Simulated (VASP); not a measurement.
# Mn2S3 (Pm-3m) in VASP: single point with PBE

Aim: the single point of Mn2S3 with PBE.

Program: VASP 6.6.1. These are calculated values, not measurements. Logs are shortened: lines on timing, memory, paths and dates and some standing lists are left out, and cuts for length are marked.

### Step 1. The cell of the first run

The structure is cubic, space group Pm-3m (No. 221). The conventional cell has a = 4.629 Å, b = 4.629 Å, c = 4.629 Å, α = 90.00°, β = 90.00°, γ = 90.00°. Within 3.1 Å of Mn (site symmetry m-3m) lie 6 S at 2.31 Å. Within 4.3 Å of Mn (site symmetry m-3m) lie 12 S at 3.27 Å and 8 Mn at 4.01 Å. Within 3.1 Å of S (site symmetry 4/mmm) lie 2 Mn at 2.31 Å.

The cell was generated, and may not be a known phase.

### Step 2. Single point, PBE, collinear spin, ferromagnetic start

File INCAR:

```
PREC = Accurate ; ENCUT = 500
EDIFF = 1E-6 ; ISMEAR = 0
SIGMA = 0.15 ; LREAL = False
LASPH = True ; NELM = 200
ALGO = Normal ; ISIF = 2
LWAVE = False ; LCHARG = True
ISPIN = 2 ; MAGMOM = 4 4 0 0 0
LORBIT = 11 ; LMAXMIX = 4
GGA = PE ; LELF = True
LVHAR = True ; NBANDS = 34
GGA_COMPAT = False
```

File KPOINTS:

```
regular mesh
0
Gamma
  3 3 3
```

File POSCAR:

```
Mn2S3
1.0
    4.6285370994      0.0000000000      0.0000000000
    0.0000000000      4.6285370994      0.0000000000
    0.0000000000      0.0000000000      4.6285370994
Mn S
2 3
Direct
    0.5000000000      0.5000000000      0.5000000000
    0.0000000000      0.0000000000      0.0000000000
    0.0000000000      0.5000000000      0.5000000000
    0.5000000000      0.0000000000      0.5000000000
    0.5000000000      0.5000000000      0.0000000000
```

Potentials or basis: VASP PAW PBE potentials, release 64 (Mn_pv, S).

Run with:

```bash
> cat potpaw_PBE.64/Mn_pv/POTCAR potpaw_PBE.64/S/POTCAR > POTCAR
> mpirun -np 1 vasp_std > vasp.out
```

OUTCAR:

```text
PREC = Accurate
   ENCUT = 500
   EDIFF = 1E-6
   ISMEAR = 0
   LREAL = False
   LASPH = True
   NELM = 200
   ISIF = 2
   ISPIN = 2
   LORBIT = 11
   GGA = PE

 ion  position               nearest neighbor table
   1  0.500  0.500  0.500-   3 2.31   4 2.31   5 2.31   5 2.31   4 2.31   3 2.31
   2  0.000  0.000  0.000-
   3  0.000  0.500  0.500-   1 2.31   1 2.31
   4  0.500  0.000  0.500-   1 2.31   1 2.31
   5  0.500  0.500  0.000-   1 2.31   1 2.31

  LATTYP: Found a simple cubic cell.
 ALAT       =     4.6285370994

  Lattice vectors:

 A1 = (   4.6285370994,   0.0000000000,   0.0000000000)
 A2 = (   0.0000000000,   4.6285370994,   0.0000000000)
 A3 = (   0.0000000000,   0.0000000000,   4.6285370994)

Analysis of symmetry for initial positions (statically):
=====================================================================
 Subroutine PRICEL returns:
 Original cell was already a primitive cell.

 Routine SETGRP: Setting up the symmetry group for a
 simple cubic supercell.

 Subroutine GETGRP returns: Found 48 space group operations
 (whereof 48 operations were pure point group operations)
 out of a pool of 48 trial point group operations.

The static configuration has the point symmetry O_h .

Analysis of symmetry for dynamics (positions and initial velocities):
=====================================================================
 Subroutine PRICEL returns:
 Original cell was already a primitive cell.

 Routine SETGRP: Setting up the symmetry group for a
 simple cubic supercell.

 Subroutine GETGRP returns: Found 48 space group operations
 (whereof 48 operations were pure point group operations)
 out of a pool of 48 trial point group operations.

The dynamic configuration has the point symmetry O_h .

Analysis of structural, dynamic, and magnetic symmetry:
=====================================================================
 Subroutine PRICEL returns:
 Original cell was already a primitive cell.

 Routine SETGRP: Setting up the symmetry group for a
 simple cubic supercell.

 Subroutine GETGRP returns: Found 48 space group operations
 (whereof 48 operations were pure point group operations)
 out of a pool of 48 trial point group operations.

The overall configuration has the point symmetry O_h .

 Subroutine INISYM returns: Found 48 space group operations
 (whereof 48 operations are pure point group operations),
 and found     1 'primitive' translations

----------------------------------------------------------------------------------------

                                     Primitive cell

  volume of cell :      99.1588

  direct lattice vectors                    reciprocal lattice vectors
     4.628537099  0.000000000  0.000000000     0.216050985  0.000000000  0.000000000
     0.000000000  4.628537099  0.000000000     0.000000000  0.216050985  0.000000000
     0.000000000  0.000000000  4.628537099     0.000000000  0.000000000  0.216050985

  length of vectors
     4.628537099  4.628537099  4.628537099     0.216050985  0.216050985  0.216050985

  position of ions in fractional coordinates (direct lattice)
     0.500000000  0.500000000  0.500000000
     0.000000000  0.000000000  0.000000000
     0.000000000  0.500000000  0.500000000
     0.500000000  0.000000000  0.500000000
     0.500000000  0.500000000  0.000000000

  ion indices of the primitive-cell ions
   primitive index   ion index
                 1           1
                 2           2
                 3           3
                 4           4
                 5           5

----------------------------------------------------------------------------------------

 KPOINTS: regular mesh

Automatic generation of k-mesh.
 Grid dimensions read from file:
 generate k-points for:    3    3    3

 Generating k-lattice:

  Cartesian coordinates                     Fractional coordinates (reciprocal lattice)
     0.072016995  0.000000000  0.000000000     0.333333333  0.000000000  0.000000000
     0.000000000  0.072016995  0.000000000     0.000000000  0.333333333  0.000000000
     0.000000000  0.000000000  0.072016995     0.000000000  0.000000000  0.333333333

  Length of vectors
     0.072016995  0.072016995  0.072016995

  Shift w.r.t. Gamma in fractional coordinates (k-lattice)
     0.000000000  0.000000000  0.000000000

 Subroutine IBZKPT returns following result:
 ===========================================

 Found      4 irreducible k-points:

 Following reciprocal coordinates:
            Coordinates               Weight
  0.000000  0.000000  0.000000      1.000000
  0.333333  0.000000  0.000000      6.000000
  0.333333  0.333333  0.000000     12.000000
  0.333333  0.333333  0.333333      8.000000
   k-points           NKPTS =      4   k-points in BZ     NKDIM =      4   number of bands    NBANDS=     34
   number of dos      NEDOS =    301   number of ions     NIONS =      5
   total plane-waves  NPLWV =  46656
   dimension x,y,z NGX =    36 NGY =   36 NGZ =   36
   dimension x,y,z NGXF=    72 NGYF=   72 NGZF=   72
   ions per type =               2   3
   NGX,Y,Z   is equivalent  to a cutoff of  12.93, 12.93, 12.93 a.u.
   NGXF,Y,Z  is equivalent  to a cutoff of  25.86, 25.86, 25.86 a.u.
 SYSTEM =  unknown system
   PREC   = accura    normal or accurate (medium, high low for compatibility)
   ISTART =      0    job   : 0-new  1-cont  2-samecut
   ICHARG =      2    charge: 1-file 2-atom 10-const
   ISPIN  =      2    spin polarized calculation?
   LNONCOLLINEAR =      F non collinear calculations
   LSORBIT =      F    spin-orbit coupling
   LASPH  =      T    aspherical Exc in radial PAW
   ENCUT  =  500.0 eV  36.75 Ry    6.06 a.u.   8.44  8.44  8.44*2*pi/ulx,y,z
   NELM   =    200;   NELMIN=  2; NELMDL= -5     # of ELM steps
   EDIFF  = 0.1E-05   stopping-criterion for ELM
   LREAL  =      F    real-space projection
   EDIFFG = 0.1E-04   stopping-criterion for IOM
   NSW    =      0    number of steps for IOM
   IBRION =     -1    ionic relax: 0-MD 1-quasi-New 2-CG
   NFREE  =      0    steps in history (QN), initial steepest desc. (CG)
   ISIF   =      2    stress and relaxation
   ISYM   =      2    0-nonsym 1-usesym 2-fastsym
   POTIM  = 0.5000    time-step for ionic-motion
   TEBEG  =    0.0;   TEEND  =   0.0 temperature during run
   PSTRESS=    0.0 pullay stress
   NELECT =      44.0000    total number of electrons
   NUPDOWN=      -1.0000    fix difference up-down
   EMIN   =  10.00;   EMAX   =-10.00  energy-range for DOS
   EFERMI =   0.00;   METHOD = LEGACY
   ISMEAR =     0;   SIGMA  =   0.15  broadening in eV -4-tet -1-fermi 0-gaus
   EFERMI_NEDOS =   21; number of points for ismear=-14 and -15
   IALGO  =     38    algorithm
   IMIX   =      4    mixing-type and parameters
     AMIX     =   0.40;   BMIX     =  1.00
     AMIX_MAG =   1.60;   BMIX_MAG =  1.00
  volume/ion in A,a.u.               =      19.83       133.83
  Fermi-wavevector in a.u.,A,eV,Ry     =   1.248673  2.359649 21.213982  1.559184
  Thomas-Fermi vector in A             =   2.382749
   LORBIT       =     11    0 simple, 1 ext, 2 COOP (PROOUT), +10 PAW based schemes
   GGA     = PE    functional components
   LHFCALC =     F    Hartree Fock is set to
   AEXX    =    0.0000 exact exchange contribution
   IVDW    =     0    specifies the selected vdW correction
   LEPSILON=     F    determine dielectric tensor
   LRPA    =     F    only Hartree local field effects (RPA)
 spin polarized calculation
 Gauss-broadening in eV      SIGMA  =   0.15
  energy-cutoff  :      500.00
  volume of cell :       99.16
 maximum number of plane-waves:      2518
 NGX is ok and might be reduce to    36
   NGX = 17   NGY = 17   NGZ = 17

 number of electron      43.9999971 magnetization       9.0422556

 Free energy of the ion-electron system (eV)
  ---------------------------------------------------
  ext. energy  EPLUGINS =         0.00000000
  ---------------------------------------------------
  free energy    TOTEN  =       -29.31338039 eV

  energy without entropy =      -29.24843998  energy(sigma->0) =      -29.28091019

 E-fermi :   4.6207     XC(G=0):  -9.9809

 val. band max:        4.6025195015   @ k =   0.3333   0.3333   0.0000
 cond. band min:       4.6367050137   @ k =   0.3333   0.3333   0.3333
 fundamental gap:      0.0341855123
 Fermi energy:         4.6206727009

 spin component 1

 k-point     1 :       0.0000    0.0000    0.0000
  band No.  band energies     occupation
      1     -46.3299      1.00000
      2     -46.3299      1.00000
      3     -46.3299      1.00000
      4     -45.4607      1.00000
      5     -45.4607      1.00000
      6     -45.4607      1.00000
[... 26 lines left out ...]
     33      12.3221      0.00000
     34      12.3221      0.00000
[... 79 lines left out ...]
      3     -46.3299      1.00000
      4     -45.4611      1.00000
      5     -45.4611      1.00000
      6     -45.4611      1.00000
[... 26 lines left out ...]
     33      11.6289      0.00000
     34      13.1669      0.00000
 Fermi energy:         4.6206727009

 spin component 2

 k-point     1 :       0.0000    0.0000    0.0000
  band No.  band energies     occupation
      1     -41.8374      1.00000
      2     -41.8374      1.00000
      3     -41.8374      1.00000
      4     -41.5379      1.00000
      5     -41.5379      1.00000
      6     -41.5379      1.00000
[... 26 lines left out ...]
     33      13.2688      0.00000
     34      13.2688      0.00000
[... 80 lines left out ...]
      4     -41.5379      1.00000
      5     -41.5379      1.00000
      6     -41.5379      1.00000
[... 26 lines left out ...]
     33      12.6541      0.00000
     34      13.7352      0.00000

------------------------ aborting loop because EDIFF is reached ----------------------------------------

  FORCE on cell =-STRESS in cart. coord.  units (eV):
  Direction    XX          YY          ZZ          XY          YZ          ZX
  --------------------------------------------------------------------------------------
  -------------------------------------------------------------------------------------
  Total       -0.5190535     -0.5190535     -0.5190535      0.0000000      0.0000000     -0.0000000
  in kB       -8.3867073     -8.3867073     -8.3867073      0.0000000      0.0000000     -0.0000000
  external PRESSURE =      -8.3867073 kB  Pullay stress =       0.0000000 kB

 VOLUME and BASIS-vectors are now :
 -----------------------------------------------------------------------------
  energy-cutoff  :      500.00
  volume of cell :       99.16
      direct lattice vectors                 reciprocal lattice vectors
     4.628537099  0.000000000  0.000000000     0.216050985  0.000000000  0.000000000
     0.000000000  4.628537099  0.000000000     0.000000000  0.216050985  0.000000000
     0.000000000  0.000000000  4.628537099     0.000000000  0.000000000  0.216050985

 POSITION                                       TOTAL-FORCE (eV/Angst)
 -----------------------------------------------------------------------------------
      2.31427      2.31427      2.31427         0.000000      0.000000      0.000000
      0.00000      0.00000      0.00000         0.000000      0.000000      0.000000
      0.00000      2.31427      2.31427         0.000000      0.000000      0.000000
      2.31427      0.00000      2.31427         0.000000      0.000000      0.000000
      2.31427      2.31427      0.00000         0.000000      0.000000      0.000000
 -----------------------------------------------------------------------------------
    total drift:                                0.000000      0.000000      0.000000

  FREE ENERGIE OF THE ION-ELECTRON SYSTEM (eV)
  ---------------------------------------------------
  free  energy   TOTEN  =       -29.3133803876 eV

  energy  without entropy=      -29.2484399842  energy(sigma->0) =      -29.28091019

 total charge

# of ion       s       p       d       tot
------------------------------------------
    1        0.296   6.322   5.002  11.619
    2        0.146   6.044   4.890  11.079
    3        1.360   2.330   0.000   3.690
    4        1.360   2.330   0.000   3.690
    5        1.360   2.330   0.000   3.690
--------------------------------------------------
tot          4.523  19.354   9.892  33.769

 magnetization (x)

# of ion       s       p       d       tot
------------------------------------------
    1        0.031   0.022   3.310   3.363
    2        0.062   0.018   4.415   4.495
    3        0.016   0.118   0.000   0.134
    4        0.016   0.118   0.000   0.134
    5        0.016   0.118   0.000   0.134
--------------------------------------------------
tot          0.142   0.394   7.726   8.262
```

It took 51 s on 1 thread of Intel Xeon 8481C, shared host; peak memory 0.24 GiB.

Results:

```yaml
Free_energy: -29.3134 eV
Pressure: -0.8 GPa
Net_moment: 9.04 μB per cell
Site_moments: Mn +3.36, +4.50; S +0.13 μB
Valence_electrons_inside_the_program's_atomic_spheres: Mn 11.62, 11.08; S 3.69
```

Caveat: the k points lie up to 0.45 Å⁻¹ apart; semilocal functionals often make such compounds metallic where correlation or magnetic order opens a gap, which also shifts bond lengths; the run started ferromagnetic, and an antiferromagnetic order may lie lower in energy.
